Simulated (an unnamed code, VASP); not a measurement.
Zr3Ag: VASP beside the unnamed code

The input INCAR:

```
PREC = Accurate
ENCUT = 520
EDIFF = 1E-6
ISMEAR = -1
SIGMA = 0.05
LREAL = F
LASPH = T
NELM = 100
ALGO = Normal
ISIF = 2
LWAVE = F
LCHARG = F
GGA = CA
NBANDS = 32
```

Contents of KPOINTS:

```
regular mesh
0
Gamma
  7 7 8
```

File POSCAR:

```
Zr3Ag
1.0
    4.5507289829      0.0000000000      0.0000000000
    0.0000000000      4.5507289829      0.0000000000
    0.0000000000      0.0000000000      3.9726687967
Zr Ag
3 1
Direct
    0.5000000000      0.5000000000      0.0000000000
    0.0000000000      0.5000000000      0.5000000000
    0.5000000000      0.0000000000      0.5000000000
    0.0000000000      0.0000000000      0.0000000000
```

Input for the unnamed code:

```yaml
crystal:
  lattice:
    - [4.5507289829, 0.0, 0.0]
    - [0.0, 4.5507289829, 0.0]
    - [0.0, 0.0, 3.9726687967]
  atoms:
    - { symbol: Zr, position: [0.5, 0.5, 0.0] }
    - { symbol: Zr, position: [0.0, 0.5, 0.5] }
    - { symbol: Zr, position: [0.5, 0.0, 0.5] }
    - { symbol: Ag, position: [0.0, 0.0, 0.0] }
kpoints:
  mp_grid: { grid: [7, 7, 8] }
  band_path:
    path:
      - [0.0, 0.0, 0.0]
      - [0.0, 0.5, 0.0]
      - [0.5, 0.5, 0.0]
      - [0.0, 0.0, 0.0]
      - [0.0, 0.0, 0.5]
      - [0.0, 0.5, 0.5]
      - [0.5, 0.5, 0.5]
      - [0.0, 0.0, 0.5]
      - [0.0, 0.5, 0.0]
    npoints: 5
scf:
  occupations: { method: fermi_dirac, width: 0.05 }
hamiltonian:
  xc: lda
  pseudopotentials: { kind: all_electron, lapw: { basis_error: 0.001 } }
output:
  forces: true
  stress: true
  eigenvalues: true
```

Change from the starting cell: volume scaled by 0.99.

Alike in both runs: task single point; functional LDA; k mesh 7 × 7 × 8; occupations fermi-dirac, width 0.05 eV; no spin polarisation.

|  | VASP | unnamed code |
| --- | --- | --- |
| version | VASP 6.6.1 | unnamed code |
| potentials or method | VASP PAW LDA potentials, release 64 (Zr_sv, Ag), cutoff 520 eV | all-electron LAPW, scalar-relativistic |

VASP gave:

```
pressure (GPa)                                                : -3.9
traceless stress, the component that is largest in VASP (GPa) : 1.67
```

**Question.** What did the unnamed code give for the same quantities?

**Answer.** Pressure (GPa): -4.0; traceless stress, the component that is largest in VASP (GPa): 1.69.

LDA's correlation is that of Perdew and Zunger in VASP and of Perdew and Wang (1992) in the unnamed code. The unnamed code ran all-electron here, and VASP with PAW potentials.

How long it took:

- unnamed code: 46 s of wall time on 1 thread of an Intel Xeon 6975P-C (Granite Rapids), started by `dft run input.yaml --threads 1 --pin off --max-ram 4096MiB --backend cpu --events-out ev --progress --plain --runs-dir out`.

Each run was timed once on a host shared with other jobs, which can slow it. A time includes anything else that the run computed. The unnamed code was a development build. These times show the scale of the cost.
